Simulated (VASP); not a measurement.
# BaSi3 (Pmm2) in VASP: single point with PBE

Aim: the single point of BaSi3 with PBE.

Everything below comes from runs of VASP 6.6.1. Logs are shortened: lines on timing, memory, paths and dates and some standing lists are left out, and cuts for length are marked.

### Step 1. The cell of the first run

The structure is orthorhombic, space group Pmm2 (No. 25). Conventional cell: a = 4.487 Å, b = 4.487 Å, c = 4.487 Å, α = 90.00°, β = 90.00°, γ = 90.00°. Ba (site symmetry mm2) has 12 Si at 3.16 to 3.19 Å within 4.2 Å. Within 4.2 Å of Si (site symmetry mm2) lie 4 Ba at 3.16 to 3.19 Å and 8 Si at 3.16 to 3.19 Å. Within 4.2 Å of Si (site symmetry mm2) lie 8 Si at 3.16 to 3.19 Å and 4 Ba at 3.17 Å. Within 4.2 Å of Si (site symmetry mm2) lie 4 Ba at 3.17 Å and 8 Si at 3.17 Å.

### Step 2. Single point, PBE (atom 2 (Si) moved 0.02 Å along z)

File INCAR:

```
SYSTEM = BaSi3
PREC = Accurate
ENCUT = 520
EDIFF = 1E-6
ISMEAR = 0
SIGMA = 0.05
LREAL = .FALSE.
LASPH = .TRUE.
NELM = 60
ALGO = Normal
ISIF = 2
LWAVE = .FALSE.
LCHARG = .FALSE.
GGA = PE
NBANDS = 19
```

File KPOINTS:

```
regular mesh
0
G
  8 8 8
  0 0 0
```

File POSCAR:

```
BaSi3
1.0
    4.4872196948      0.0000000000      0.0000000000
    0.0000000000      4.4872196948      0.0000000000
    0.0000000000      0.0000000000      4.4872196948
Ba Si
1 3
Direct
    0.0000000000      0.0000000000      0.0000000000
    0.0000000000      0.5000000000      0.5044571029
    0.5000000000      0.5000000000      0.0000000000
    0.5000000000      0.0000000000      0.5000000000
```

Potentials or basis: VASP PAW PBE potentials, release 64 (Ba_sv, Si).

The run is started by

```console
$ cat potpaw_PBE.64/Ba_sv/POTCAR potpaw_PBE.64/Si/POTCAR > POTCAR
$ mpirun -np 1 vasp_std > vasp.out
```

OUTCAR:

```text
SYSTEM = BaSi3
   PREC = Accurate
   ENCUT = 520
   EDIFF = 1E-6
   ISMEAR = 0
   LREAL = .FALSE.
   LASPH = .TRUE.
   NELM = 60
   ISIF = 2
   GGA = PE

 ion  position               nearest neighbor table
   1  0.000  0.000  0.000-   2 3.16   2 3.16   4 3.17   4 3.17   3 3.17   3 3.17   3 3.17   4 3.17
                             4 3.17   3 3.17   2 3.19   2 3.19
   2  0.000  0.500  0.504-   1 3.16   1 3.16   1 3.19   1 3.19
   3  0.500  0.500  0.000-   1 3.17   1 3.17   1 3.17   1 3.17
   4  0.500  0.000  0.500-   1 3.17   1 3.17   1 3.17   1 3.17

  LATTYP: Found a simple cubic cell.
 ALAT       =     4.4872196948

  Lattice vectors:

 A1 = (   4.4872196948,   0.0000000000,   0.0000000000)
 A2 = (   0.0000000000,   4.4872196948,   0.0000000000)
 A3 = (   0.0000000000,   0.0000000000,   4.4872196948)

Analysis of symmetry for initial positions (statically):
=====================================================================
 Subroutine PRICEL returns:
 Original cell was already a primitive cell.

 Routine SETGRP: Setting up the symmetry group for a
 simple cubic supercell.

 Subroutine GETGRP returns: Found  4 space group operations
 (whereof  4 operations were pure point group operations)
 out of a pool of 48 trial point group operations.

The static configuration has the point symmetry C_2v.

Analysis of symmetry for dynamics (positions and initial velocities):
=====================================================================
 Subroutine PRICEL returns:
 Original cell was already a primitive cell.

 Routine SETGRP: Setting up the symmetry group for a
 simple cubic supercell.

 Subroutine GETGRP returns: Found  4 space group operations
 (whereof  4 operations were pure point group operations)
 out of a pool of 48 trial point group operations.

The dynamic configuration has the point symmetry C_2v.

 Subroutine INISYM returns: Found  4 space group operations
 (whereof  4 operations are pure point group operations),
 and found     1 'primitive' translations

----------------------------------------------------------------------------------------

                                     Primitive cell

  volume of cell :      90.3508

  direct lattice vectors                    reciprocal lattice vectors
[... 83 lines left out ...]
   ISTART =      0    job   : 0-new  1-cont  2-samecut
   ICHARG =      2    charge: 1-file 2-atom 10-const
   ISPIN  =      1    spin polarized calculation?
   LNONCOLLINEAR =      F non collinear calculations
   LSORBIT =      F    spin-orbit coupling
   LASPH  =      T    aspherical Exc in radial PAW
   ENCUT  =  520.0 eV  38.22 Ry    6.18 a.u.   8.34  8.34  8.34*2*pi/ulx,y,z
   NELM   =     60;   NELMIN=  2; NELMDL= -5     # of ELM steps
   EDIFF  = 0.1E-05   stopping-criterion for ELM
   LREAL  =      F    real-space projection
   EDIFFG = 0.1E-04   stopping-criterion for IOM
   NSW    =      0    number of steps for IOM
   IBRION =     -1    ionic relax: 0-MD 1-quasi-New 2-CG
   NFREE  =      0    steps in history (QN), initial steepest desc. (CG)
   ISIF   =      2    stress and relaxation
   ISYM   =      2    0-nonsym 1-usesym 2-fastsym
   POTIM  = 0.5000    time-step for ionic-motion
   TEBEG  =    0.0;   TEEND  =   0.0 temperature during run
   PSTRESS=    0.0 pullay stress
   NELECT =      22.0000    total number of electrons
   NUPDOWN=      -1.0000    fix difference up-down
   EMIN   =  10.00;   EMAX   =-10.00  energy-range for DOS
   EFERMI =   0.00;   METHOD = LEGACY
   ISMEAR =     0;   SIGMA  =   0.05  broadening in eV -4-tet -1-fermi 0-gaus
   EFERMI_NEDOS =   21; number of points for ismear=-14 and -15
   IALGO  =     38    algorithm
   IMIX   =      4    mixing-type and parameters
     AMIX     =   0.40;   BMIX     =  1.00
     AMIX_MAG =   1.60;   BMIX_MAG =  1.00
  volume/ion in A,a.u.               =      22.59       152.43
  Fermi-wavevector in a.u.,A,eV,Ry     =   1.022284  1.931837 14.218977  1.045065
  Thomas-Fermi vector in A             =   2.155955
   LORBIT       =      0    0 simple, 1 ext, 2 COOP (PROOUT), +10 PAW based schemes
   GGA     = PE    functional components
   LHFCALC =     F    Hartree Fock is set to
   AEXX    =    0.0000 exact exchange contribution
   IVDW    =     0    specifies the selected vdW correction
   LEPSILON=     F    determine dielectric tensor
   LRPA    =     F    only Hartree local field effects (RPA)
 non-spin polarized calculation
 Gauss-broadening in eV      SIGMA  =   0.05
  energy-cutoff  :      520.00
  volume of cell :       90.35
 maximum number of plane-waves:      2469
 NGX is ok and might be reduce to    36
   NGX = 17   NGY = 17   NGZ = 17

 number of electron      22.0000002 magnetization

 Free energy of the ion-electron system (eV)
  ---------------------------------------------------
  ext. energy  EPLUGINS =         0.00000000
  ---------------------------------------------------
  free energy    TOTEN  =       -16.56363074 eV

  energy without entropy =      -16.56114900  energy(sigma->0) =      -16.56238987

 E-fermi :   5.3074     XC(G=0):  -9.9828

 val. band max:        5.3019060286   @ k =   0.5000   0.0000   0.1250
 cond. band min:       5.3577902490   @ k =   0.1250   0.0000   0.1250
 fundamental gap:      0.0558842204
 Fermi energy:         5.3073678764

 k-point     1 :       0.0000    0.0000    0.0000
  band No.  band energies     occupation
      1     -21.2143      2.00000
      2      -6.7118      2.00000
      3      -6.7117      2.00000
      4      -6.7115      2.00000
      5      -4.5085      2.00000
      6       0.1428      2.00000
[... 505 lines left out ...]
      6      -1.3465      2.00000
[... 11 lines left out ...]
     18      10.3604      0.00000
     19      11.3538      0.00000

 [... further k-points ...]
[... 5 lines left out ...]
  --------------------------------------------------------------------------------------
  -------------------------------------------------------------------------------------
  Total        0.4575796      0.4626133      0.4603691      0.0000000      0.0000000      0.0000000
  in kB        8.1141910      8.2034536      8.1636577      0.0000000      0.0000000      0.0000000
  external PRESSURE =       8.1604341 kB  Pullay stress =       0.0000000 kB

 VOLUME and BASIS-vectors are now :
 -----------------------------------------------------------------------------
  energy-cutoff  :      520.00
  volume of cell :       90.35
      direct lattice vectors                 reciprocal lattice vectors
     4.487219695  0.000000000  0.000000000     0.222855146  0.000000000  0.000000000
     0.000000000  4.487219695  0.000000000     0.000000000  0.222855146  0.000000000
     0.000000000  0.000000000  4.487219695     0.000000000  0.000000000  0.222855146

 POSITION                                       TOTAL-FORCE (eV/Angst)
 -----------------------------------------------------------------------------------
      0.00000      0.00000      0.00000         0.000000      0.000000      0.094384
      0.00000      2.24361      2.26361         0.000000      0.000000     -0.057909
      2.24361      2.24361      0.00000         0.000000      0.000000     -0.042014
      2.24361      0.00000      2.24361         0.000000      0.000000      0.005539
 -----------------------------------------------------------------------------------
    total drift:                               -0.000000     -0.000000      0.000049

  FREE ENERGIE OF THE ION-ELECTRON SYSTEM (eV)
  ---------------------------------------------------
  free  energy   TOTEN  =       -16.5636307368 eV

  energy  without entropy=      -16.5611490049  energy(sigma->0) =      -16.56238987
```

OSZICAR:

```text
N       E                     dE             d eps       ncg     rms          rms(c)
DAV:   1     0.792154132872E+02    0.79215E+02   -0.92113E+03  4750   0.996E+02
DAV:   2    -0.112936435150E+02   -0.90509E+02   -0.87400E+02  6151   0.159E+02
DAV:   3    -0.167658725270E+02   -0.54722E+01   -0.54117E+01  6245   0.365E+01
DAV:   4    -0.168913283977E+02   -0.12546E+00   -0.12518E+00  6594   0.574E+00
DAV:   5    -0.168941181319E+02   -0.27897E-02   -0.27892E-02  6475   0.661E-01    0.865E+00
DAV:   6    -0.166181758435E+02    0.27594E+00   -0.37843E-01  6212   0.240E+00    0.472E+00
DAV:   7    -0.165649994731E+02    0.53176E-01   -0.29840E-01  6255   0.230E+00    0.797E-01
DAV:   8    -0.165634772877E+02    0.15222E-02   -0.30873E-02  5650   0.106E+00    0.179E-01
DAV:   9    -0.165636060935E+02   -0.12881E-03   -0.10403E-03  5644   0.186E-01    0.882E-02
DAV:  10    -0.165636320199E+02   -0.25926E-04   -0.90853E-05  6500   0.581E-02    0.290E-02
DAV:  11    -0.165636312185E+02    0.80144E-06   -0.28900E-05  5881   0.366E-02    0.113E-02
DAV:  12    -0.165636307368E+02    0.48168E-06   -0.17807E-06  4567   0.716E-03
   1 F= -.16563631E+02 E0= -.16562390E+02  d E =-.248173E-02
```

stdout:

```text
POSCAR found type information on POSCAR BaSi
 POSCAR found :  2 types and       4 ions
 scaLAPACK will be used
 LDA part: xc-table for (Slater+PW92), standard interpolation
 POSCAR, INCAR and KPOINTS ok, starting setup
 FFT: planning ... GRIDC
 FFT: planning ... GRID_SOFT
 FFT: planning ... GRID
 WAVECAR not read
 entering main loop
```

Wall time 94 s (1 thread of AMD EPYC 9R45 (Zen 5), shared host); peak memory 0.31 GiB.

Results:

```
Free energy            : -16.5636 eV
Pressure               : 0.8 GPa
Largest force          : 0.094 eV/Å
Band gap on the k mesh : zero (band 11 reaches 6.98 eV, above the bottom of band 12 at 5.00 eV)
```

Forces on the atoms (eV/Å):
```
Ba   0.000  0.000  0.094
Si   0.000  0.000 -0.058
Si   0.000  0.000 -0.042
Si   0.000  0.000  0.006
```

Levels at points of the mesh, in eV from the Fermi level:
```tsv
k point	band 9	band 10	band 11	band 12	band 13	band 14
(0.00, 0.00, 0.00)	-1.84	-1.84	1.68	1.68	1.68	2.86
(0.50, 0.00, 0.00)	-2.37	-1.63	0.52	0.52	1.03	1.13
(0.00, 0.50, 0.00)	-2.36	-1.63	0.52	0.52	1.02	1.13
(0.00, 0.00, 0.50)	-2.37	-1.63	0.52	0.52	1.02	1.13
(0.50, 0.50, 0.00)	-1.12	-1.12	-0.60	-0.14	1.27	1.27
(0.00, 0.50, 0.50)	-1.13	-1.12	-0.60	-0.14	1.27	1.27
(0.50, 0.00, 0.50)	-1.12	-1.12	-0.60	-0.14	1.27	1.27
(0.50, 0.50, 0.50)	-1.39	-1.39	-1.39	4.34	4.89	4.89
```

Caveat: the cell differs from its parent crystal (atom 2 (Si) moved 0.02 Å along z); spin-orbit coupling is left out, which moves the levels of the heavy elements.
